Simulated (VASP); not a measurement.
# CuW4 (Cmmm) in VASP: single point with PBE

Aim: the single point of CuW4 with PBE.

Everything below comes from runs of VASP 6.6.1. Logs are shortened: lines on timing, memory, paths and dates and some standing lists are left out, and cuts for length are marked.

## 1. The cell of the first run

It takes space group Cmmm (No. 65, orthorhombic). The conventional cell has a = 6.991 Å, b = 7.897 Å, c = 3.117 Å, α = 90.00°, β = 90.00°, γ = 90.00°. Within 3.2 Å of Cu (site symmetry mmm) lie 6 W at 2.43 to 2.52 Å and 2 Cu at 3.12 Å. W (site symmetry m2m) has 1 Cu at 2.43 Å and 7 W at 2.65 to 3.12 Å within 3.2 Å. W (site symmetry 2mm) has 2 Cu at 2.52 Å and 7 W at 2.65 to 3.12 Å within 3.3 Å.

The cell was generated, and may not be a known phase.

## 2. Single point, PBE

Input file INCAR:

```
PREC     = Accurate       # precision mode
ENCUT    = 600            # plane-wave cutoff, eV
EDIFF    = 1E-6           # SCF threshold, eV
ISMEAR   = 0              # smearing method
SIGMA    = 0.2            # smearing width, eV
LREAL    = F              # projectors in reciprocal space
LASPH    = T              # aspherical terms in the spheres
NELM     = 120            # most SCF steps
ALGO     = Normal         # electronic algorithm
ISIF     = 2              # what is computed and relaxed
LWAVE    = F              # write WAVECAR
LCHARG   = F              # write CHGCAR
GGA      = PE             # functional
NBANDS   = 42             # bands
GGA_COMPAT= F
```

Input file KPOINTS:

```
regular mesh
0
Gamma
  3 3 5
```

Input file POSCAR:

```
CuW4
1.0
    3.9482947520     -3.4957043653      0.0000000000
    3.9482947520      3.4957043653      0.0000000000
    0.0000000000      0.0000000000      3.1172529139
Cu W
1 4
Direct
    0.0000000000      0.0000000000      0.0000000000
    0.3074880587      0.3074880587      0.0000000000
    0.2838257097      0.7161742903      0.5000000000
    0.7161742903      0.2838257097      0.5000000000
    0.6925119413      0.6925119413      0.0000000000
```

Potentials or basis: VASP PAW PBE potentials, release 64 (Cu, W_sv).

Launch:

```console
cat potpaw_PBE.64/Cu/POTCAR potpaw_PBE.64/W_sv/POTCAR > POTCAR
mpirun -np 1 vasp_std > vasp.out
```

OUTCAR:

```text
PREC = Accurate
   ENCUT = 600
   EDIFF = 1E-6
   ISMEAR = 0
   LREAL = F
   LASPH = T
   NELM = 120
   ISIF = 2
   GGA = PE

 ion  position               nearest neighbor table
   1  0.000  0.000  0.000-   2 2.43   5 2.43   4 2.52   3 2.52   3 2.52   4 2.52
   2  0.307  0.307  0.000-   1 2.43   3 2.65   4 2.65   3 2.65   4 2.65   5 3.04
   3  0.284  0.716  0.500-   1 2.52   1 2.52   5 2.65   2 2.65   2 2.65   5 2.65   4 3.02
   4  0.716  0.284  0.500-   1 2.52   1 2.52   5 2.65   2 2.65   2 2.65   5 2.65   3 3.02
   5  0.693  0.693  0.000-   1 2.43   3 2.65   4 2.65   3 2.65   4 2.65   2 3.04

  LATTYP: Found a base centered orthorhombic cell.
 ALAT       =     6.9914087306
 B/A-ratio  =     1.1294704413
 C/A-ratio  =     0.4458690707

  Lattice vectors:

 A1 = (  -3.9482947520,  -3.4957043653,   0.0000000000)
 A2 = (   3.9482947520,  -3.4957043653,   0.0000000000)
 A3 = (   0.0000000000,   0.0000000000,   3.1172529139)

Analysis of symmetry for initial positions (statically):
=====================================================================
 Subroutine PRICEL returns:
 Original cell was already a primitive cell.

 Routine SETGRP: Setting up the symmetry group for a
 base centered orthorhombic supercell.

 Subroutine GETGRP returns: Found  8 space group operations
 (whereof  8 operations were pure point group operations)
 out of a pool of  8 trial point group operations.

The static configuration has the point symmetry D_2h.

Analysis of symmetry for dynamics (positions and initial velocities):
=====================================================================
 Subroutine PRICEL returns:
 Original cell was already a primitive cell.

 Routine SETGRP: Setting up the symmetry group for a
 base centered orthorhombic supercell.

 Subroutine GETGRP returns: Found  8 space group operations
 (whereof  8 operations were pure point group operations)
 out of a pool of  8 trial point group operations.

The dynamic configuration has the point symmetry D_2h.

 Subroutine INISYM returns: Found  8 space group operations
 (whereof  8 operations are pure point group operations),
 and found     1 'primitive' translations

----------------------------------------------------------------------------------------

                                     Primitive cell

  volume of cell :      86.0491

  direct lattice vectors                    reciprocal lattice vectors
     3.948294752 -3.495704365  0.000000000     0.126636949 -0.143032690  0.000000000
     3.948294752  3.495704365  0.000000000     0.126636949  0.143032690  0.000000000
     0.000000000  0.000000000  3.117252914     0.000000000  0.000000000  0.320795273

  length of vectors
     5.273422082  5.273422082  3.117252914     0.191037345  0.191037345  0.320795273

  position of ions in fractional coordinates (direct lattice)
     0.000000000  0.000000000  0.000000000
     0.307488059  0.307488059  0.000000000
     0.283825710  0.716174290  0.500000000
     0.716174290  0.283825710  0.500000000
     0.692511941  0.692511941  0.000000000

  ion indices of the primitive-cell ions
   primitive index   ion index
                 1           1
                 2           2
                 3           3
                 4           4
                 5           5

----------------------------------------------------------------------------------------

 KPOINTS: regular mesh

Automatic generation of k-mesh.
 Grid dimensions read from file:
 generate k-points for:    3    3    5

 Generating k-lattice:

  Cartesian coordinates                     Fractional coordinates (reciprocal lattice)
     0.042212316 -0.047677563  0.000000000     0.333333333  0.000000000  0.000000000
     0.042212316  0.047677563  0.000000000     0.000000000  0.333333333  0.000000000
     0.000000000  0.000000000  0.064159055     0.000000000  0.000000000  0.200000000

  Length of vectors
     0.063679115  0.063679115  0.064159055

  Shift w.r.t. Gamma in fractional coordinates (k-lattice)
     0.000000000  0.000000000  0.000000000

 Subroutine IBZKPT returns following result:
 ===========================================

 Found     12 irreducible k-points:

 Following reciprocal coordinates:
            Coordinates               Weight
  0.000000  0.000000  0.000000      1.000000
  0.333333 -0.000000  0.000000      4.000000
  0.333333  0.333333  0.000000      2.000000
 -0.333333  0.333333  0.000000      2.000000
  0.000000  0.000000  0.200000      2.000000
  0.333333 -0.000000  0.200000      8.000000
  0.333333  0.333333  0.200000      4.000000
 -0.333333  0.333333  0.200000      4.000000
  0.000000  0.000000  0.400000      2.000000
  0.333333 -0.000000  0.400000      8.000000
  0.333333  0.333333  0.400000      4.000000
 -0.333333  0.333333  0.400000      4.000000
   k-points           NKPTS =     12   k-points in BZ     NKDIM =     12   number of bands    NBANDS=     42
   number of dos      NEDOS =    301   number of ions     NIONS =      5
   total plane-waves  NPLWV =  49392
   dimension x,y,z NGX =    42 NGY =   42 NGZ =   28
   dimension x,y,z NGXF=    84 NGYF=   84 NGZF=   56
   ions per type =               1   4
   NGX,Y,Z   is equivalent  to a cutoff of  13.24, 13.24, 14.93 a.u.
   NGXF,Y,Z  is equivalent  to a cutoff of  26.48, 26.48, 29.87 a.u.
 SYSTEM =  unknown system
   PREC   = accura    normal or accurate (medium, high low for compatibility)
   ISTART =      0    job   : 0-new  1-cont  2-samecut
   ICHARG =      2    charge: 1-file 2-atom 10-const
   ISPIN  =      1    spin polarized calculation?
   LNONCOLLINEAR =      F non collinear calculations
   LSORBIT =      F    spin-orbit coupling
   LASPH  =      T    aspherical Exc in radial PAW
   ENCUT  =  600.0 eV  44.10 Ry    6.64 a.u.  10.53 10.53  6.23*2*pi/ulx,y,z
   NELM   =    120;   NELMIN=  2; NELMDL= -5     # of ELM steps
   EDIFF  = 0.1E-05   stopping-criterion for ELM
   LREAL  =      F    real-space projection
   EDIFFG = 0.1E-04   stopping-criterion for IOM
   NSW    =      0    number of steps for IOM
   IBRION =     -1    ionic relax: 0-MD 1-quasi-New 2-CG
   NFREE  =      0    steps in history (QN), initial steepest desc. (CG)
   ISIF   =      2    stress and relaxation
   ISYM   =      2    0-nonsym 1-usesym 2-fastsym
   POTIM  = 0.5000    time-step for ionic-motion
   TEBEG  =    0.0;   TEEND  =   0.0 temperature during run
   PSTRESS=    0.0 pullay stress
   NELECT =      67.0000    total number of electrons
   NUPDOWN=      -1.0000    fix difference up-down
   EMIN   =  10.00;   EMAX   =-10.00  energy-range for DOS
   EFERMI =   0.00;   METHOD = LEGACY
   ISMEAR =     0;   SIGMA  =   0.20  broadening in eV -4-tet -1-fermi 0-gaus
   EFERMI_NEDOS =   21; number of points for ismear=-14 and -15
   IALGO  =     38    algorithm
   IMIX   =      4    mixing-type and parameters
     AMIX     =   0.40;   BMIX     =  1.00
     AMIX_MAG =   1.60;   BMIX_MAG =  1.00
  volume/ion in A,a.u.               =      17.21       116.14
  Fermi-wavevector in a.u.,A,eV,Ry     =   1.506090  2.846098 30.862202  2.268308
  Thomas-Fermi vector in A             =   2.616853
   LORBIT       =      0    0 simple, 1 ext, 2 COOP (PROOUT), +10 PAW based schemes
   GGA     = PE    functional components
   LHFCALC =     F    Hartree Fock is set to
   AEXX    =    0.0000 exact exchange contribution
   IVDW    =     0    specifies the selected vdW correction
   LEPSILON=     F    determine dielectric tensor
   LRPA    =     F    only Hartree local field effects (RPA)
 non-spin polarized calculation
 Gauss-broadening in eV      SIGMA  =   0.20
  energy-cutoff  :      600.00
  volume of cell :       86.05
 maximum number of plane-waves:      2895
 NGX is ok and might be reduce to    42

 number of electron      67.0000012 magnetization

 Free energy of the ion-electron system (eV)
  ---------------------------------------------------
  ext. energy  EPLUGINS =         0.00000000
  ---------------------------------------------------
  free energy    TOTEN  =       -50.86243536 eV

  energy without entropy =      -50.74621252  energy(sigma->0) =      -50.80432394

 E-fermi :   8.8738     XC(G=0): -12.6198

 val. band max:        8.8682157542   @ k =   0.0000   0.0000   0.4000
 cond. band min:       8.8796802680   @ k =  -0.3333   0.3333   0.0000
 fundamental gap:      0.0114645138
 Fermi energy:         8.8738160331

 k-point     1 :       0.0000    0.0000    0.0000
  band No.  band energies     occupation
      1     -65.1018      2.00000
      2     -65.0051      2.00000
      3     -65.0026      2.00000
      4     -64.9234      2.00000
      5     -29.8388      2.00000
      6     -29.6335      2.00000
[... 34 lines left out ...]
     41      12.7804      0.00000
     42      12.8506      0.00000

 k-point     2 :       0.3333   -0.0000    0.0000
  band No.  band energies     occupation
      1     -65.1000      2.00000
      2     -65.0062      2.00000
      3     -65.0022      2.00000
      4     -64.9244      2.00000
      5     -29.8139      2.00000
      6     -29.6016      2.00000
[... 34 lines left out ...]
     41      11.5832      0.00000
     42      12.7049      0.00000

 k-point     3 :       0.3333    0.3333    0.0000
  band No.  band energies     occupation
      1     -65.0985      2.00000
      2     -65.0060      2.00000
      3     -65.0027      2.00000
      4     -64.9256      2.00000
      5     -29.7954      2.00000
      6     -29.5740      2.00000
[... 34 lines left out ...]
     41      11.2940      0.00000
     42      12.0566      0.00000

 k-point     4 :      -0.3333    0.3333    0.0000
  band No.  band energies     occupation
      1     -65.0984      2.00000
      2     -65.0059      2.00000
      3     -65.0029      2.00000
      4     -64.9256      2.00000
      5     -29.7928      2.00000
      6     -29.5723      2.00000
[... 304 lines left out ...]
     41      12.1176      0.00000
     42      12.3306      0.00000

 k-point    11 :       0.3333    0.3333    0.4000
  band No.  band energies     occupation
      1     -65.0293      2.00000
      2     -64.9962      2.00000
      3     -64.9929      2.00000
      4     -64.9757      2.00000
      5     -29.7975      2.00000
      6     -29.7528      2.00000
[... 34 lines left out ...]
     41      11.9676      0.00000
     42      12.5020      0.00000

 k-point    12 :      -0.3333    0.3333    0.4000
  band No.  band energies     occupation
      1     -65.0293      2.00000
      2     -64.9962      2.00000
      3     -64.9929      2.00000
      4     -64.9758      2.00000
      5     -29.7977      2.00000
      6     -29.7510      2.00000
[... 34 lines left out ...]
     41      12.2444      0.00000
     42      12.7852      0.00000

------------------------ aborting loop because EDIFF is reached ----------------------------------------

  FORCE on cell =-STRESS in cart. coord.  units (eV):
  Direction    XX          YY          ZZ          XY          YZ          ZX
  --------------------------------------------------------------------------------------
  -------------------------------------------------------------------------------------
  Total        0.3196845      0.1135275     -0.0263030      0.0000000      0.0000000      0.0000000
  in kB        5.9523139      2.1138074     -0.4897442      0.0000000      0.0000000      0.0000000
  external PRESSURE =       2.5254590 kB  Pullay stress =       0.0000000 kB

 VOLUME and BASIS-vectors are now :
 -----------------------------------------------------------------------------
  energy-cutoff  :      600.00
  volume of cell :       86.05
      direct lattice vectors                 reciprocal lattice vectors
     3.948294752 -3.495704365  0.000000000     0.126636949 -0.143032690  0.000000000
     3.948294752  3.495704365  0.000000000     0.126636949  0.143032690  0.000000000
     0.000000000  0.000000000  3.117252914     0.000000000  0.000000000  0.320795273

 POSITION                                       TOTAL-FORCE (eV/Angst)
 -----------------------------------------------------------------------------------
      0.00000      0.00000      0.00000        -0.000000     -0.000000      0.000000
      2.42811      0.00000      0.00000        -0.011701     -0.000000      0.000000
      3.94829      1.51136      1.55863        -0.000000     -0.020522      0.000000
      3.94829     -1.51136      1.55863        -0.000000      0.020522      0.000000
      5.46848      0.00000      0.00000         0.011701     -0.000000      0.000000
 -----------------------------------------------------------------------------------
    total drift:                               -0.000000     -0.000000      0.000000

  FREE ENERGIE OF THE ION-ELECTRON SYSTEM (eV)
  ---------------------------------------------------
  free  energy   TOTEN  =       -50.8624353564 eV

  energy  without entropy=      -50.7462125228  energy(sigma->0) =      -50.80432394
```

Run time: 87 s. Hardware: 1 thread of Intel Xeon 8481C, shared host; peak memory 0.23 GiB.

Results:

```yaml
Free_energy: -50.8624 eV
Pressure: 0.3 GPa
Largest_force: 0.021 eV/Å
Band_gap_on_the_k_mesh: zero (an odd number of electrons rules out a gap without spin polarisation)
```

Forces on the atoms (eV/Å):
```
Cu   0.000  0.000  0.000
W   -0.012  0.000  0.000
W    0.000 -0.021  0.000
W    0.000  0.021  0.000
W    0.012  0.000  0.000
```

Caveat: the k points lie up to 0.40 Å⁻¹ apart, too coarse for converged energies and pressures of a metal; spin-orbit coupling is left out, which moves the levels of the heavy elements.
